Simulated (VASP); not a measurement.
Wanted: the native input for a VASP 6.6.1 run.

```
Task                   : single point
Functional             : RPBE
Potentials or basis    : VASP PAW PBE potentials, release 64 (W_sv, S, C, H)
Cutoff                 : 520 eV
k mesh                 : 1 × 1 × 1
Occupations            : gaussian, width 0.03 eV
Spin                   : no spin polarisation
Dipole correction      : no
Further INCAR settings : LREAL = Auto; ALGO = Normal; EDIFF = 1e-06; NBANDS = 259; NELMDL = -8
```

The structure of H3W8C3S16 lies in POSCAR:

```
H3W8C3S16
1.0
   12.6120000000      0.0000000000      0.0000000000
   -6.3060000000     10.9223123925      0.0000000000
    0.0000000000      0.0000000000     18.6400000000
W S C H
16 32 6 6
Direct
    0.0009040900      0.0005052900      0.2181800500
    0.0008470800      0.2505195500      0.2182708400
    0.0008846600      0.5005123800      0.2181813400
    0.0008024200      0.7504497200      0.2182379000
    0.2508793500      0.0005376300      0.2183879900
    0.2509117700      0.2504978600      0.2181767500
    0.2508668100      0.5005243800      0.2181737100
    0.2508679400      0.7504687700      0.2183861200
    0.5009017800      0.0005376500      0.2183831400
    0.5009018100      0.2505556100      0.2182348200
    0.5008640900      0.5004552200      0.2178821500
    0.5008728300      0.7504728800      0.2182310900
    0.7508853500      0.0005505600      0.2181767100
    0.7508906300      0.2505118600      0.2181813700
    0.7509138000      0.5005097200      0.2178867100
    0.7509252800      0.7504802500      0.2178829800
    0.1674912000      0.0839144600      0.3027816900
    0.1676170500      0.0837809400      0.1337730700
    0.1676379600      0.3338785500      0.3026972600
    0.1674761500      0.3337936000      0.1337587100
    0.1674715500      0.5837044700      0.3027804900
    0.1675874000      0.5839611500      0.1337704900
    0.1673584000      0.8337443600      0.3028381200
    0.1676312600      0.8338829200      0.1339076400
    0.4176420000      0.0840342400      0.3028558900
    0.4174982300      0.0837594800      0.1338844300
    0.4176583400      0.3341280700      0.3026055700
    0.4174469600      0.3335705900      0.1335824100
    0.4176540900      0.5836223200      0.3025755000
    0.4174408700      0.5839563200      0.1336052400
    0.4176369400      0.8337682200      0.3028465400
    0.4174930300      0.8339046200      0.1338869900
    0.6676692200      0.0839236700      0.3027769300
    0.6674223300      0.0838062300      0.1337736500
    0.6677386300      0.3341479400      0.3025886000
    0.6674120400      0.3335975800      0.1336093800
    0.6675402900      0.5838067800      0.3018075100
    0.6675455000      0.5838039900      0.1332703800
    0.6677630500      0.8337273100      0.3025548900
    0.6674252500      0.8339431600      0.1336300600
    0.9175156100      0.0837552100      0.3027131500
    0.9175952200      0.0839106900      0.1337482000
    0.9174978500      0.3339061200      0.3027311400
    0.9175710000      0.3338318200      0.1337335500
    0.9172452200      0.5836291800      0.3026069900
    0.9178009100      0.5839678400      0.1335944500
    0.9172651400      0.8337316000      0.3026017900
    0.9178234500      0.8339510800      0.1335965300
    0.7326121800      0.7117898000      0.4687211500
    0.7953646900      0.6466199200      0.4686933800
    0.7302182800      0.5187083900      0.4687261700
    0.6022923800      0.4559467900      0.4686865100
    0.5395158700      0.5210776900      0.4687047500
    0.6047058500      0.6490044900      0.4686842100
    0.7834268300      0.8116303100      0.4679307200
    0.8952136600      0.6956433600      0.4679309800
    0.7791914400      0.4678437200      0.4679465300
    0.5515321000      0.3560966800      0.4679178400
    0.4396787700      0.4721318400      0.4679131800
    0.5556577800      0.6998048900      0.4679002200
```

These files were run (other wordings do the same):

INCAR

```
PREC     = Accurate       # precision mode
ENCUT    = 520            # plane-wave cutoff, eV
EDIFF    = 1E-6           # SCF threshold, eV
ISMEAR   = 0              # smearing method
SIGMA    = 0.03           # smearing width, eV
LREAL    = Auto         
LASPH    = T              # aspherical terms in the spheres
NELM     = 120            # most SCF steps
ALGO     = Normal         # electronic algorithm
ISIF     = 2              # what is computed and relaxed
LWAVE    = F              # write WAVECAR
LCHARG   = F              # write CHGCAR
GGA      = RP             # functional
NBANDS   = 259            # bands
GGA_COMPAT= F            
NELMDL   = -8
```

KPOINTS

```
Automatic mesh
0
Gamma
  1 1 1
```

Potentials or basis: VASP PAW PBE potentials, release 64 (W_sv, S, C, H).

Command:

```bash
$ cat potpaw_PBE.64/W_sv/POTCAR potpaw_PBE.64/S/POTCAR potpaw_PBE.64/C/POTCAR potpaw_PBE.64/H/POTCAR > POTCAR
$ mpirun -np 1 vasp_gam > vasp.out
```

It gave:

```json
{
 "Largest force": "0.285 eV/Å",
 "Band gap on the k mesh": "2.42 eV"
}
```

Caveat: the k points lie up to 0.58 Å⁻¹ apart; the PAW data sets were made with another functional, which shifts forces and pressure a little; spin-orbit coupling is left out, which moves the levels of the heavy elements.

It took 64 min on 1 thread of Intel Xeon 8259CL (shared host), peak memory 2.1 GiB.
